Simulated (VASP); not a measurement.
# SmW2: relaxation of cell and atoms with PBE

The system is SmW2.

```
Sm W
1.0
     0.00000    3.23257    3.23257
     3.23257    0.00000    3.23257
     3.23257    3.23257    0.00000
Sm W
1 2
Direct
  0.00000 0.00000 0.00000
  0.25000 0.25000 0.25000
  0.75000 0.75000 0.75000
```

The cell was generated, and may not be a known phase.

```yaml
Program: VASP 6.6.1
Task: relaxation of cell and atoms
Functional: PBE
Potentials_or_basis: VASP PAW PBE potentials, release 64 (Sm_3, W_sv), 4f in core
Cutoff: 500 eV
k_mesh: 12 × 12 × 12
Occupations: gaussian, width 0.1 eV
Spin: no spin polarisation
Dipole_correction: no
Further_INCAR_settings: ALGO = Normal; EDIFF = 1e-07; IBRION = 2; EDIFFG = -0.01; NSW = 100; ISIF = 3
```

```yaml
Relaxed_volume: 22.69 Å³/atom
Relaxed_cell: a = 4.583 Å, b = 4.583 Å, c = 4.583 Å, α = 60.00°, β = 60.00°, γ = 60.00°
Space_group_after_relaxing_to_0.1_Å: Fm-3m (No. 225)
Energy_gained_by_relaxing: 0.4 meV/atom
Ionic_steps: 3
Pressure_after_relaxing: 0.0 GPa
Band_gap_on_the_k_mesh: zero (an odd number of electrons rules out a gap without spin polarisation)
```

The path:
| step | energy change (eV) | largest force (eV/Å) | pressure (GPa) | volume (Å³) |
| --- | --- | --- | --- | --- |
| 1 | 0.0000 | 0.0000 | 0.71 | 67.56 |
| 2 | -0.0001 | 0.0000 | -0.67 | 68.54 |
| 3 | -0.0011 | 0.0000 | 0.00 | 68.06 |

Final structure:
```xyz
3
Lattice="0.0000 3.2406 3.2406 3.2406 0.0000 3.2406 3.2406 3.2406 0.0000" Properties=species:S:1:pos:R:3 pbc="T T T"
Sm    0.0000    0.0000    0.0000
W     1.6203    1.6203    1.6203
W     4.8608    4.8608    4.8608
```

Levels at points of the mesh, in eV from the Fermi level:
```csv
k point,band 15,band 16,band 17,band 18,band 19,band 20,band 21,band 22,band 23
"(0.00, 0.00, 0.00)",-3.19,-0.79,-0.79,-0.79,-0.04,-0.04,-0.04,2.76,2.76
"(0.50, 0.00, 0.00)",-1.89,-1.89,-1.28,-1.28,-1.06,-0.49,-0.49,0.52,0.81
"(0.50, 0.50, 0.00)",-2.61,-2.00,-1.05,-1.05,-0.47,0.36,0.36,1.75,3.08
```

Run time: 6.3 min on 1 thread of Intel Xeon 8259CL, on a shared host, peak memory 0.28 GiB.

Caveat: spin-orbit coupling is left out, which moves the levels of the heavy elements; the 4f electrons are frozen in the core, so they carry no moment and show no levels. Spin polarisation is off, so any magnetic state and its effect on volume and gap are missing.
